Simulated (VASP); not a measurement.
Runs of VASP 6.6.1 on Ru. The structure is that of space group P6_3/mmc (No. 194), or close to it. The cells are those of the table. 

```csv
potentials or basis,spin,cell,k mesh,cutoff (eV),smearing,gap on the mesh (eV),pressure (GPa),moment (μB)
"VASP PAW LDA potentials, release 64 (Ru_pv)",off,"a = 2.678, b = 2.678, c = 4.218 Å, angles 90.0, 90.0, 120.0°, 2 atoms",22 × 22 × 12,500,fermi-dirac 0.1 eV,none,(a),-
"VASP PAW LDA potentials, release 64 (Ru_pv)","collinear, ferromagnetic start","a = 2.781, b = 2.781, c = 4.377 Å, angles 90.0, 90.0, 120.0°, 2 atoms",22 × 22 × 12,520,fermi-dirac 0.05 eV,none,-31.1,0.00
"VASP PAW LDA potentials, release 64 (Ru_pv)","collinear, ferromagnetic start","a = 2.747, b = 2.747, c = 4.325 Å, angles 90.0, 90.0, 120.0°, 2 atoms",22 × 22 × 12,520,fermi-dirac 0.05 eV,none,-22.8,0.00
"VASP PAW LDA potentials, release 64 (Ru_sv)",off,"a = 2.678, b = 2.678, c = 4.218 Å, angles 90.0, 90.0, 120.0°, 2 atoms",19 × 19 × 11,560,fermi-dirac 0.1 eV,none,0.5,-
"VASP PAW LDA potentials, release 64 (Ru_sv)",off,"a = 2.678, b = 2.678, c = 4.218 Å, angles 90.0, 90.0, 120.0°, 2 atoms",22 × 22 × 12,560,fermi-dirac 0.1 eV,none,0.5,-
"VASP PAW LDA potentials, release 64 (Ru_pv)","non-collinear, zero start, SOC","a = 2.678, b = 2.678, c = 4.218 Å, angles 90.0, 90.0, 120.0°, 2 atoms",13 × 13 × 8,500,fermi-dirac 0.1 eV,-,1.2,0.00
"VASP PAW LDA potentials, release 64 (Ru_pv)","collinear, ferromagnetic start","a = 2.604, b = 2.604, c = 4.100 Å, angles 90.0, 90.0, 120.0°, 2 atoms",22 × 22 × 12,520,fermi-dirac 0.05 eV,none,(b),0.00
```

Alike in all rows: task single point; level LDA.

Task: Fill in the values left out.

Result: (a) 1.0; (b) 38.8.

Caveats: the cell stands under tension (at least some runs); the cell stands under pressure (at least some runs); an empty level that is flat over the whole mesh can mark a ghost state of the potentials, or a narrow d or f band (at least some runs).

A k mesh can miss the band edges, and rows without SOC leave out spin-orbit coupling on Ru.

A gap of «none» marks levels without a gap at the run's occupations.

The runs don't all hold the same shells in valence.

Wall time of the runs with 2 atoms in the input: LDA single point with spin-orbit coupling, 2.8 min; LDA single point (6 runs), 72 s to 6.5 min each. They ran on one MPI rank of various AMD EPYC and Intel Xeon processors. Launch command of the longest: `mpirun -np 1 vasp_std > vasp.out`. This isn't a like-for-like benchmark. The machines were shared with other jobs.
